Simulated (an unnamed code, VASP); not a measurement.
# One calculation of PtSe2, two programs

The input POSCAR:

```
PtSe2
1.0
    3.7286503688      0.0000000000      0.0000000000
   -1.8643251844      3.2291059412      0.0000000000
    0.0000000000      0.0000000000      5.3826997075
Pt Se
1 2
Direct
    0.0000000000      0.0000000000      0.0000000000
    0.3333333333      0.6666666667      0.2417253643
    0.6666666667      0.3333333333      0.7582746357
```

The input INCAR.step1:

```
ALGO = Normal
EDIFF = 1E-5
ENCUT = 550
GGA = PE
GGA_COMPAT = F
ISMEAR = -1
LASPH = T
LCHARG = F
LREAL = F
LWAVE = T
NBANDS = 18
NELM = 120
PREC = Accurate
SIGMA = 0.02
```

Contents of INCAR.step2:

```
ALGO = Normal
EDIFF = 1E-6
ENCUT = 550
GGA_COMPAT = F
ISIF = 2
ISMEAR = -1
ISTART = 1
LASPH = T
LCHARG = F
LMIXTAU = T
LREAL = F
LWAVE = F
METAGGA = R2SCAN
NBANDS = 18
NELM = 120
PREC = Accurate
SIGMA = 0.02
```

File KPOINTS:

```
k-points
0
Gamma
  12 12 6
```

Input for the unnamed code:

```yaml
crystal:
  lattice:
    - [3.7286503688, 0.0, 0.0]
    - [-1.8643251844, 3.2291059412, 0.0]
    - [0.0, 0.0, 5.3826997075]
  atoms:
    - { symbol: Pt, position: [0.0, 0.0, 0.0] }
    - { symbol: Se, position: [0.3333333333, 0.6666666667, 0.2417253643] }
    - { symbol: Se, position: [0.6666666667, 0.3333333333, 0.7582746357] }
kpoints:
  mp_grid: { grid: [12, 12, 6] }
  band_path:
    path:
      - [0.0, 0.0, 0.0]
      - [0.5, 0.0, 0.0]
      - [0.3333333333, 0.3333333333, 0.0]
      - [0.0, 0.0, 0.5]
      - [0.5, 0.0, 0.5]
      - [0.3333333333, 0.3333333333, 0.5]
      - [0.0, 0.25, 0.3333333333]
      - [0.0, 0.279948, 0.298177]
    npoints: 1
hamiltonian:
  xc: r2scan
scf:
  occupations: { method: fermi_dirac, width: 0.02 }
  n_extra_bands: 4
output:
  forces: true
  stress: true
  eigenvalues: true
```

Change from the starting cell: uniaxial_z strain +2.0%.

Alike in both runs: task single point; functional r2SCAN; k mesh 12 × 12 × 6; occupations fermi-dirac, width 0.02 eV; no spin polarisation.

|  | VASP | unnamed code |
| --- | --- | --- |
| version | VASP 6.6.1 | unnamed code |
| potentials or method | VASP PAW PBE potentials, release 64 (Pt, Se) | plane waves, PAW |
| plane-wave cutoff (eV) | 550 | 500 |
| valence electrons in the cell | 22 | 50 |

VASP gave:

- pressure (GPa): 0.9
- traceless stress, the component that is largest in VASP (GPa): 0.09
- rms of the force components (eV/Å): 0.007

Question: Which values does the unnamed code return?

Answer: Pressure (GPa): 0.9; traceless stress, the component that is largest in VASP (GPa): 0.13; rms of the force components (eV/Å): 0.012.

VASP's potentials were made for PBE, not for r2SCAN. Atom by atom the forces differ by 0.006 eV/Å (rms over components). VASP's potentials hold 22 valence electrons a cell and the unnamed code's 50, so a difference there can come from the potentials and not from the codes.

Spin-orbit coupling is off throughout.

Run times:

|  | unnamed code | VASP |
| --- | --- | --- |
| wall time | 7.3 s | not given |
| run on | 2 threads | 1 core |
| processor | AMD EPYC 7R13 (Zen 3) | Intel Xeon 8259CL |
| launch command | `dft run input.yaml --threads 2 --pin off --max-ram 29491MiB --backend cpu --events-out ev --progress --plain --runs-dir out` | `mpirun -np 1 vasp_std > vasp.out` |

Each time is that of a single run on a shared host, so it is rough. A run may also have computed things that aren't shown. The unnamed code was a development build.
